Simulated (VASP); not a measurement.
# HBr in VASP: further runs

The runs below take HBr through single point, with LDA.

All numbers are computed with VASP 6.6.1; they aren't measurements. Logs are shortened: lines on timing, memory, paths and dates and some standing lists are left out, and cuts for length are marked.

## Step 1: The cell of the first run

It takes space group Cmc2_1 (No. 36, orthorhombic). The conventional cell has a = 6.120 Å, b = 5.440 Å, c = 5.614 Å, α = 90.00°, β = 90.00°, γ = 90.00°. Within 1.8 Å of H (site symmetry m) lie 1 Br at 1.38 Å. Br (site symmetry m) has 1 H at 1.38 Å within 1.8 Å.

## Step 2: Single point, LDA

INCAR

```
PREC = Accurate ; ENCUT = 500
EDIFF = 1E-6 ; ISMEAR = 0
SIGMA = 0.01 ; LREAL = F
LASPH = T ; NELM = 120
ALGO = Normal ; ISIF = 2
LWAVE = F ; LCHARG = F
NBANDS = 16 ; GGA_COMPAT = F
```

KPOINTS

```
Automatic mesh
0
Gamma
  4 4 4
```

POSCAR

```
HBr
1.0
    3.0600000000     -2.7200000000      0.0000000000
    3.0600000000      2.7200000000      0.0000000000
    0.0000000000      0.0000000000      5.6140000000
H Br
2 2
Direct
    0.9250000000      0.0750000000      0.1790000000
    0.0750000000      0.9250000000      0.6790000000
    0.7500000000      0.2500000000      0.0000000000
    0.2500000000      0.7500000000      0.5000000000
```

Potentials or basis: VASP PAW LDA potentials, release 64 (H, Br).

Started as:

```console
> cat potpaw_LDA.64/H/POTCAR potpaw_LDA.64/Br/POTCAR > POTCAR
> mpirun -np 1 vasp_std > vasp.out
```

OUTCAR:

```text
PREC = Accurate
   ENCUT = 500
   EDIFF = 1E-6
   ISMEAR = 0
   LREAL = F
   LASPH = T
   NELM = 120
   ISIF = 2

 ion  position               nearest neighbor table
   1  0.925  0.075  0.179-   3 1.38
   2  0.075  0.925  0.679-   4 1.38
   3  0.750  0.250  0.000-   1 1.38
   4  0.250  0.750  0.500-   2 1.38

  LATTYP: Found a base centered orthorhombic cell.
 ALAT       =     5.4400000000
 B/A-ratio  =     1.1250000000
 C/A-ratio  =     1.0319852941

  Lattice vectors:

 A1 = (  -3.0600000000,  -2.7200000000,   0.0000000000)
 A2 = (   3.0600000000,  -2.7200000000,   0.0000000000)
 A3 = (   0.0000000000,   0.0000000000,   5.6140000000)

Analysis of symmetry for initial positions (statically):
=====================================================================
 Subroutine PRICEL returns:
 Original cell was already a primitive cell.

 Routine SETGRP: Setting up the symmetry group for a
 base centered orthorhombic supercell.

 Subroutine GETGRP returns: Found  4 space group operations
 (whereof  2 operations were pure point group operations)
 out of a pool of  8 trial point group operations.

The static configuration has the point symmetry C_1h.
 The point group associated with its full space group is C_2v.

Analysis of symmetry for dynamics (positions and initial velocities):
=====================================================================
 Subroutine PRICEL returns:
 Original cell was already a primitive cell.

 Routine SETGRP: Setting up the symmetry group for a
 base centered orthorhombic supercell.

 Subroutine GETGRP returns: Found  4 space group operations
 (whereof  2 operations were pure point group operations)
 out of a pool of  8 trial point group operations.

The dynamic configuration has the point symmetry C_1h.
 The point group associated with its full space group is C_2v.

 Subroutine INISYM returns: Found  4 space group operations
 (whereof  2 operations are pure point group operations),
 and found     1 'primitive' translations

----------------------------------------------------------------------------------------

                                     Primitive cell

  volume of cell :      93.4529

  direct lattice vectors                    reciprocal lattice vectors
     3.060000000 -2.720000000  0.000000000     0.163398693 -0.183823529  0.000000000
     3.060000000  2.720000000  0.000000000     0.163398693  0.183823529  0.000000000
[... 88 lines left out ...]
   NSW    =      0    number of steps for IOM
   IBRION =     -1    ionic relax: 0-MD 1-quasi-New 2-CG
   NFREE  =      0    steps in history (QN), initial steepest desc. (CG)
   ISIF   =      2    stress and relaxation
   ISYM   =      2    0-nonsym 1-usesym 2-fastsym
   POTIM  = 0.5000    time-step for ionic-motion
   TEBEG  =    0.0;   TEEND  =   0.0 temperature during run
   PSTRESS=    0.0 pullay stress
   NELECT =      16.0000    total number of electrons
   NUPDOWN=      -1.0000    fix difference up-down
   EMIN   =  10.00;   EMAX   =-10.00  energy-range for DOS
   EFERMI =   0.00;   METHOD = LEGACY
   ISMEAR =     0;   SIGMA  =   0.01  broadening in eV -4-tet -1-fermi 0-gaus
   EFERMI_NEDOS =   21; number of points for ismear=-14 and -15
   IALGO  =     38    algorithm
   IMIX   =      4    mixing-type and parameters
     AMIX     =   0.40;   BMIX     =  1.00
     AMIX_MAG =   1.60;   BMIX_MAG =  1.00
  volume/ion in A,a.u.               =      23.36       157.66
  Fermi-wavevector in a.u.,A,eV,Ry     =   0.909042  1.717840 11.243273  0.826357
  Thomas-Fermi vector in A             =   2.033040
   LORBIT       =      0    0 simple, 1 ext, 2 COOP (PROOUT), +10 PAW based schemes
   GGA     = CA    functional components
   LHFCALC =     F    Hartree Fock is set to
   AEXX    =    0.0000 exact exchange contribution
   IVDW    =     0    specifies the selected vdW correction
   LEPSILON=     F    determine dielectric tensor
   LRPA    =     F    only Hartree local field effects (RPA)
 non-spin polarized calculation
 Gauss-broadening in eV      SIGMA  =   0.01
  energy-cutoff  :      500.00
  volume of cell :       93.45
 maximum number of plane-waves:      2391
 NGX is ok and might be reduce to    30
   NGX = 15   NGY = 15   NGZ = 21

 number of electron      15.9999996 magnetization

 Free energy of the ion-electron system (eV)
  ---------------------------------------------------
  ext. energy  EPLUGINS =         0.00000000
  ---------------------------------------------------
  free energy    TOTEN  =       -11.87104992 eV

  energy without entropy =      -11.87104992  energy(sigma->0) =      -11.87104992

 E-fermi :  -2.0067     XC(G=0):  -7.6080

 val. band max:       -2.0633182048   @ k =   0.0000   0.0000   0.0000
 cond. band min:       2.2940271733   @ k =   0.0000   0.0000   0.0000
 fundamental gap:      4.3573453781
 Fermi energy:        -2.0066502995

 k-point     1 :       0.0000    0.0000    0.0000
  band No.  band energies     occupation
      1     -16.4091      2.00000
      2     -15.8542      2.00000
      3      -6.9502      2.00000
      4      -6.1409      2.00000
      5      -2.7397      2.00000
      6      -2.6000      2.00000
[... 376 lines left out ...]
      3      -6.6041      2.00000
      4      -6.6041      2.00000
      5      -3.4654      2.00000
      6      -3.4654      2.00000
[... 8 lines left out ...]
     15       8.8816      0.00000
     16       8.8816      0.00000

------------------------ aborting loop because EDIFF is reached ----------------------------------------

  FORCE on cell =-STRESS in cart. coord.  units (eV):
  Direction    XX          YY          ZZ          XY          YZ          ZX
  --------------------------------------------------------------------------------------
  -------------------------------------------------------------------------------------
  Total       -0.4582501      1.6376705      1.8341512      0.0000000      0.0000000      0.0000000
  in kB       -7.8563423     28.0765913     31.4450997      0.0000000      0.0000000      0.0000000
  external PRESSURE =      17.2217829 kB  Pullay stress =       0.0000000 kB

 VOLUME and BASIS-vectors are now :
 -----------------------------------------------------------------------------
  energy-cutoff  :      500.00
  volume of cell :       93.45
      direct lattice vectors                 reciprocal lattice vectors
     3.060000000 -2.720000000  0.000000000     0.163398693 -0.183823529  0.000000000
     3.060000000  2.720000000  0.000000000     0.163398693  0.183823529  0.000000000
     0.000000000  0.000000000  5.614000000     0.000000000  0.000000000  0.178126113

 POSITION                                       TOTAL-FORCE (eV/Angst)
 -----------------------------------------------------------------------------------
      3.06000     -2.31200      1.00491         0.000000     -1.317736      1.373354
      3.06000      2.31200      3.81191         0.000000      1.317736      1.373354
      3.06000     -1.36000      0.00000         0.000000      1.221815     -1.373354
      3.06000      1.36000      2.80700         0.000000     -1.221815     -1.373354
 -----------------------------------------------------------------------------------
    total drift:                                0.000000      0.000000     -0.000094

  FREE ENERGIE OF THE ION-ELECTRON SYSTEM (eV)
  ---------------------------------------------------
  free  energy   TOTEN  =       -11.8710499191 eV

  energy  without entropy=      -11.8710499191  energy(sigma->0) =      -11.87104992
```

OSZICAR:

```text
N       E                     dE             d eps       ncg     rms          rms(c)
DAV:   1     0.765449888680E+02    0.76545E+02   -0.59604E+03   672   0.781E+02
DAV:   2    -0.582987778446E+01   -0.82375E+02   -0.76953E+02   960   0.145E+02
DAV:   3    -0.120551816967E+02   -0.62253E+01   -0.62093E+01   848   0.452E+01
DAV:   4    -0.121086276722E+02   -0.53446E-01   -0.53443E-01   848   0.501E+00
DAV:   5    -0.121090851873E+02   -0.45752E-03   -0.45751E-03   808   0.467E-01    0.958E+00
DAV:   6    -0.119268324700E+02    0.18225E+00   -0.11084E-01   688   0.199E+00    0.488E+00
DAV:   7    -0.118718012126E+02    0.55031E-01   -0.11573E-01   704   0.200E+00    0.688E-01
DAV:   8    -0.118711282056E+02    0.67301E-03   -0.87514E-03   816   0.580E-01    0.363E-01
DAV:   9    -0.118711120787E+02    0.16127E-04   -0.32069E-04   840   0.115E-01    0.661E-02
DAV:  10    -0.118710450077E+02    0.67071E-04   -0.19885E-04   704   0.883E-02    0.357E-02
DAV:  11    -0.118710493579E+02   -0.43502E-05   -0.22483E-05   800   0.300E-02    0.108E-02
DAV:  12    -0.118710499191E+02   -0.56117E-06   -0.80878E-07   592   0.597E-03
   1 F= -.11871050E+02 E0= -.11871050E+02  d E =-.997601E-18
```

stdout:

```text
POSCAR found type information on POSCAR H Br
 POSCAR found :  2 types and       4 ions
 scaLAPACK will be used
 LDA part: xc-table for (Slater(with rela. corr.)+CA(PZ))
 , standard interpolation
 POSCAR, INCAR and KPOINTS ok, starting setup
 FFT: planning ... GRIDC
 FFT: planning ... GRID_SOFT
 FFT: planning ... GRID
 WAVECAR not read
 entering main loop
```

Run time: 26 s. Hardware: 1 thread of Intel Xeon Platinum 8259CL at 2.50GHz (Skylake/Cascade Lake), shared host; peak memory 0.17 GiB.

What came out:

```
Free energy            : -11.8710 eV
Pressure               : 1.7 GPa
Largest force          : 1.903 eV/Å
Band gap on the k mesh : 4.36 eV, direct
```

Forces on the atoms (eV/Å):
```
H    0.000 -1.318  1.373
H    0.000  1.318  1.373
Br   0.000  1.222 -1.373
Br   0.000 -1.222 -1.373
```

Stress tensor (GPa, compression positive):
```
-0.79  0.00  0.00
 0.00  2.81  0.00
 0.00  0.00  3.14
```

Caveat: forces of over 1 eV/Å act on the atoms, so gaps and moduli don't describe the material at rest.

## Step 3: Single point, LDA

INCAR

```
  ALGO = Normal
  EDIFF = 1E-6
  ENCUT = 500
  GGA_COMPAT = F
  ISIF = 2
  ISMEAR = 0
  LASPH = T
  LCHARG = T
  LELF = T
  LREAL = F
  LVHAR = T
  LWAVE = F
  NBANDS = 16
  NELM = 120
  PREC = Accurate
  SIGMA = 0.01
```

KPOINTS

```
k-points
0
Gamma
  4 4 4
```

Changes to POSCAR since step 2:

```diff
@@ -8,3 +8,3 @@
 Direct
-    0.9250000000      0.0750000000      0.1790000000
+    0.9266339869      0.0766339869      0.1790000000
     0.0750000000      0.9250000000      0.6790000000
```

Potentials or basis: VASP PAW LDA potentials, release 64 (H, Br).

Started as:

```console
> cat potpaw_LDA.64/H/POTCAR potpaw_LDA.64/Br/POTCAR > POTCAR
> mpirun -np 1 vasp_std > vasp.out
```

OUTCAR:

```text
EDIFF = 1E-6
   ENCUT = 500
   ISIF = 2
   ISMEAR = 0
   LASPH = T
   LREAL = F
   NELM = 120
   PREC = Accurate

 ion  position               nearest neighbor table
   1  0.927  0.077  0.179-   3 1.38
   2  0.075  0.925  0.679-   4 1.38
   3  0.750  0.250  0.000-   1 1.38
   4  0.250  0.750  0.500-   2 1.38

  LATTYP: Found a base centered orthorhombic cell.
 ALAT       =     5.4400000000
 B/A-ratio  =     1.1250000000
 C/A-ratio  =     1.0319852941

  Lattice vectors:

 A1 = (  -3.0600000000,  -2.7200000000,   0.0000000000)
 A2 = (   3.0600000000,  -2.7200000000,   0.0000000000)
 A3 = (   0.0000000000,   0.0000000000,   5.6140000000)

Analysis of symmetry for initial positions (statically):
=====================================================================
 Subroutine PRICEL returns:
 Original cell was already a primitive cell.

 Routine SETGRP: Setting up the symmetry group for a
 base centered orthorhombic supercell.
[... 166 lines left out ...]
  ext. energy  EPLUGINS =         0.00000000
  ---------------------------------------------------
  free energy    TOTEN  =       -11.87110020 eV

  energy without entropy =      -11.87110020  energy(sigma->0) =      -11.87110020

 E-fermi :  -2.0066     XC(G=0):  -7.6080

 val. band max:       -2.0633055800   @ k =   0.0000   0.0000   0.0000
 cond. band min:       2.2939382031   @ k =   0.0000   0.0000   0.0000
 fundamental gap:      4.3572437831
 Fermi energy:        -2.0066331916

 k-point     1 :       0.0000    0.0000    0.0000
  band No.  band energies     occupation
      1     -16.4090      2.00000
      2     -15.8542      2.00000
      3      -6.9502      2.00000
      4      -6.1409      2.00000
      5      -2.7398      2.00000
      6      -2.6000      2.00000
[... 433 lines left out ...]
      3      -6.8165      2.00000
      4      -6.4114      2.00000
      5      -3.2861      2.00000
      6      -3.1826      2.00000
[... 8 lines left out ...]
     15       9.1212      0.00000
     16       9.7219      0.00000

 [... further k-points ...]
[... 5 lines left out ...]
  --------------------------------------------------------------------------------------
  -------------------------------------------------------------------------------------
  Total       -0.4581356      1.6369370      1.8333443     -0.0119361      0.0007643      0.0129326
  in kB       -7.8543791     28.0640159     31.4312668     -0.2046350      0.0131041      0.2217195
  external PRESSURE =      17.2136345 kB  Pullay stress =       0.0000000 kB

 VOLUME and BASIS-vectors are now :
 -----------------------------------------------------------------------------
  energy-cutoff  :      500.00
  volume of cell :       93.45
      direct lattice vectors                 reciprocal lattice vectors
     3.060000000 -2.720000000  0.000000000     0.163398693 -0.183823529  0.000000000
     3.060000000  2.720000000  0.000000000     0.163398693  0.183823529  0.000000000
     0.000000000  0.000000000  5.614000000     0.000000000  0.000000000  0.178126113

 POSITION                                       TOTAL-FORCE (eV/Angst)
 -----------------------------------------------------------------------------------
      3.07000     -2.31200      1.00491         0.010062     -1.316967      1.372550
      3.06000      2.31200      3.81191        -0.000976      1.317739      1.373354
      3.06000     -1.36000      0.00000        -0.010965      1.221044     -1.372549
      3.06000      1.36000      2.80700         0.001878     -1.221816     -1.373355
 -----------------------------------------------------------------------------------
    total drift:                               -0.000074      0.000001     -0.000098

  FREE ENERGIE OF THE ION-ELECTRON SYSTEM (eV)
  ---------------------------------------------------
  free  energy   TOTEN  =       -11.8711001983 eV

  energy  without entropy=      -11.8711001983  energy(sigma->0) =      -11.87110020
```

Run time: 41 s. Hardware: 1 thread of Intel Xeon Platinum 8259CL at 2.50GHz (Skylake/Cascade Lake), shared host; peak memory 0.18 GiB.

Results:

```yaml
Free_energy: -11.8711 eV
Pressure: 1.7 GPa
Largest_force: 1.903 eV/Å
Band_gap_on_the_k_mesh: 4.36 eV, direct
```

Forces on the atoms (eV/Å):
```
H    0.010 -1.317  1.373
H   -0.001  1.318  1.373
Br  -0.011  1.221 -1.373
Br   0.002 -1.222 -1.373
```

Caveat: forces of over 1 eV/Å act on the atoms, so gaps and moduli don't describe the material at rest. Expect the measured gap to be larger: semilocal functionals such as LDA lack the derivative discontinuity.
